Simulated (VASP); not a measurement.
Crystal: Mg7FeO8.

```xyz
16
Lattice="0.0000 4.2136 4.2136 4.2136 0.0000 4.2136 4.2136 4.2136 0.0000" Properties=species:S:1:pos:R:3 pbc="T T T"
Fe    0.0000    0.0000    0.0000
Mg    2.1068    2.1068    0.0000
Mg    2.1068    0.0000    2.1068
Mg    4.2136    2.1068    2.1068
Mg    0.0000    2.1068    2.1068
Mg    2.1068    4.2136    2.1068
Mg    2.1068    2.1068    4.2136
Mg    4.2136    4.2136    4.2136
O     2.1068    2.1068    2.1068
O     4.2136    4.2136    2.1068
O     4.2136    2.1068    4.2136
O     6.3204    4.2136    4.2136
O     2.1068    4.2136    4.2136
O     4.2136    6.3204    4.2136
O     4.2136    4.2136    6.3204
O     6.3204    6.3204    6.3204
```

```yaml
Program: VASP 6.6.1
Task: relaxation of the atoms
Functional: PBEsol
Potentials_or_basis: VASP PAW PBE potentials, release 64 (Fe, Mg, O)
Cutoff: 520 eV
k_mesh: 4 × 4 × 4
Occupations: gaussian, width 0.05 eV
Spin: collinear spin, ferromagnetic start
Starting_moments: "[4.0, 0.0, 0.0, 0.0, 0.0, 0.0, 0.0, 0.0, 0.0, 0.0, 0.0, 0.0, 0.0, 0.0, 0.0, 0.0] μB"
Hubbard_terms: Fe d U = 4.0 eV
```

At the start: pressure 1.0 GPa; volume 9.35 Å³/atom.

Q: Where does the relaxation end?

A: Over 3 steps the energy falls by 2.5 meV/atom at a fixed cell; space group Fm-3m (No. 225, to 0.1 Å) before and after; moment 4.00 μB per cell.

Step by step:
| step | energy change (eV) | largest force (eV/Å) | pressure (GPa) |
| --- | --- | --- | --- |
| 1 | 0.0000 | 0.5031 | 0.95 |
| 2 | -0.0391 | 0.0320 | 0.71 |
| 3 | -0.0393 | 0.0023 | 0.70 |

Final structure:
```
CELL_PARAMETERS angstrom
0.00000 4.21360 4.21360
4.21360 0.00000 4.21360
4.21360 4.21360 0.00000
ATOMIC_POSITIONS crystal
Fe 0.00000 0.00000 0.00000
Mg 0.00000 0.00000 0.50000
Mg 0.00000 0.50000 0.00000
Mg 0.00000 0.50000 0.50000
Mg 0.50000 0.00000 0.00000
Mg 0.50000 0.00000 0.50000
Mg 0.50000 0.50000 0.00000
Mg 0.50000 0.50000 0.50000
O 0.25000 0.25000 0.25000
O 0.25307 0.25307 0.74693
O 0.25307 0.74693 0.25307
O 0.25307 0.74693 0.74693
O 0.74693 0.25307 0.25307
O 0.74693 0.25307 0.74693
O 0.74693 0.74693 0.25307
O 0.75000 0.75000 0.75000
```

Caveat: the PAW data sets were made with another functional, which shifts forces and pressure a little; a cell with one magnetic atom can't hold antiferromagnetic order, which such compounds often take.

Timing: the PBEsol+U relaxation behind this (16 atoms in its input) took 2.9 min on 2 MPI ranks of AMD EPYC 9R45 (Zen 5). The command was `mpirun -np 2 vasp_std > vasp.out`. The host was shared, so the time is rough.
